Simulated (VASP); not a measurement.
Here is a VASP 6.6.1 calculation.

The input INCAR:

```
ALGO = Normal
EDIFF = 1E-6
ENCUT = 500
GGA_COMPAT = F
ISIF = 2
ISMEAR = -1
LASPH = T
LCHARG = F
LREAL = F
LWAVE = F
NBANDS = 13
NELM = 120
PREC = Accurate
SIGMA = 0.08
```

File KPOINTS:

```
k-points
0
Gamma
  15 15 15
```

POSCAR

```
W
1.0
    2.5954848852      0.0000000000      0.0000000000
    0.0000000000      2.5954848852      0.0000000000
    0.0000000000      0.0000000000      2.5954848852
W
1
Direct
    0.0000000000      0.0000000000      0.0000000000
```

Potentials or basis: VASP PAW LDA potentials, release 64 (W_sv).

The run is started by

```sh
$ cat potpaw_LDA.64/W_sv/POTCAR > POTCAR
$ mpirun -np 1 vasp_std > vasp.out
```

Predict the band gap on the k mesh.

zero (bands 7 and 8 overlap by 2.86 eV).

Estimate the pressure.

1.6 GPa.

Caveat: spin-orbit coupling is left out, which moves the levels of the heavy elements.

Time and hardware: the LDA single point behind this needed 8.6 s of wall time on one MPI rank of Intel Xeon 8481C. The host was shared, so the time is rough.
